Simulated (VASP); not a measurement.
Tl2As3, 10 atoms in the cell. Symmetry: R-3c, No. 167, trigonal system. Conventional cell: a = 6.286 Å, b = 6.286 Å, c = 30.387 Å, α = 90.00°, β = 90.00°, γ = 120.00°. Tl (site symmetry 3) has 9 As at 3.23 to 4.46 Å and 3 Tl at 3.71 Å within 4.5 Å. As (site symmetry 2) has 2 As at 2.46 Å and 4 Tl at 3.23 to 3.31 Å within 3.4 Å. 

| Property | Result |
| --- | --- |
| Program | VASP 6.6.1 |
| Task | single point |
| Functional | PBE |
| Potentials or basis | VASP PAW PBE potentials, release 64 (Tl_d, As) |
| Cutoff | 520 eV |
| k mesh | 6 × 6 × 6 |
| Occupations | gaussian, width 0.1 eV |
| Spin | no spin polarisation |
| Dipole correction | no |
| Further INCAR settings | ALGO = Normal; EDIFF = 1e-06; NBANDS = 52 |

Potentials or basis: VASP PAW PBE potentials, release 64 (Tl_d, As).

The run is started by

```bash
$ cat potpaw_PBE.64/Tl_d/POTCAR potpaw_PBE.64/As/POTCAR > POTCAR
$ mpirun -np 1 vasp_std > vasp.out
```

Hardware: 1 thread of Intel(R) Xeon(R) 6975P-C (Granite Rapids), with other jobs on the host.

Estimate the wall time of this run.

Wall time 15 min on 1 thread of Intel(R) Xeon(R) 6975P-C (Granite Rapids) (shared host), peak memory 1.2 GiB. Counts: scf iterations 16, k points 32.
